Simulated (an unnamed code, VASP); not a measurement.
## PbF2: VASP beside the unnamed code

```
Pb F
1.0
     0.00000    3.01440    3.05895
     3.01440    0.00000    3.05895
     3.01440    3.01440    0.00000
Pb F
1 2
Direct
  0.00000 0.00000 0.00000
  0.25000 0.25000 0.25000
  0.75000 0.75000 0.75000
```

Change from the starting cell: strain +0.015 along x and y, +0.030 along z, atoms carried along.

Alike in both runs: task single point; functional PBE; dispersion D3(BJ); k mesh 8 × 8 × 8; occupations gaussian, width 0.05 eV; no spin polarisation.

|  | VASP | unnamed code |
| --- | --- | --- |
| version | VASP 6.6.1 | unnamed code |
| potentials or method | VASP PAW PBE potentials, release 64 (Pb_d, F) | scalar-relativistic, plane waves, PAW |
| plane-wave cutoff (eV) | 520 | 420 |
| valence electrons in the cell | 28 | 28 |

```csv
,VASP,unnamed code,unnamed code less VASP
gap on the k mesh at the Fermi level (eV),4.39,4.39,+0.004
least direct gap on the mesh (eV),4.53,4.54,+0.003
pressure (GPa),-3.2,-3.0,+0.20
"traceless stress, the component that is largest in VASP (GPa)",-0.53,-0.53,+0.003
```

Spin-orbit coupling is off throughout.

Cost of the runs:

- unnamed code: 3.3 s of wall time on 1 thread (processor not recorded), started by `dft run input.yaml --threads 1 --pin off --max-ram 1228MiB --backend cpu --events-out ev --progress --plain --runs-dir out`.

Each time is that of a single run on a host shared with other jobs, which can slow it. A time includes anything else that the run computed. The unnamed code was a development build.
